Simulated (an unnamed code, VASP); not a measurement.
**Two plane-wave programs on SnSe2**

```
Sn Se
1.0
     3.97204    0.00000    0.00000
     0.00000    3.97204    0.00000
     0.00000    0.00000    6.17826
Sn Se
1 2
Direct
  0.00000 0.00000 0.00000
  0.00000 0.00000 0.67076
  0.00000 0.00000 0.32924
```

Alike in both runs: task relaxation of cell and atoms; functional PBE; k mesh 4 × 4 × 4; occupations gaussian, width 0.1 eV; no spin polarisation.

|  | VASP | unnamed code |
| --- | --- | --- |
| version | VASP 6.6.1 | unnamed code |
| potentials or method | VASP PAW PBE potentials, release 64 (Sn_d, Se), cutoff 600 eV | scalar-relativistic, plane waves, PAW |
| valence electrons in the cell | 26 | 46 |

|  | VASP | unnamed code | unnamed code less VASP |
| --- | --- | --- | --- |
| gap on the k mesh at the Fermi level, each at its own relaxed structure (eV) | none | none | - |
| relaxed volume (Å³/atom) | 24.53 | 24.62 | +0.082 |
| relaxed cell length with the largest relative difference (Å) | 8.338 | 8.352 | +0.0139 |

A gap of «none» marks a metal or a gap that the smearing closes. VASP's potentials hold 26 valence electrons a cell and the unnamed code's 46, so a difference there can come from the potentials and not from the codes.

The k mesh is coarse, so the values compare programs but aren't converged. Noted on VASP's run: the volume moved by over 15 %.

How long it took:

|  | VASP | unnamed code |
| --- | --- | --- |
| wall time | not given | 80 s |
| run on | 1 core | 1 thread |
| processor | Intel Xeon 6975P-C (Granite Rapids) | Intel Xeon Platinum 8488C (Sapphire Rapids) |
| launch command | `mpirun -np 1 vasp_std > vasp.out` | `dft run input.yaml --threads 1 --pin off --max-ram 2048MiB --backend cpu --events-out ev --progress --plain --runs-dir out` |

Each time is that of a single run on a host shared with other jobs, which can slow it. The unnamed code's time covers its whole relaxation, of 18 steps. The unnamed code was a development build. These times show the scale of the cost.
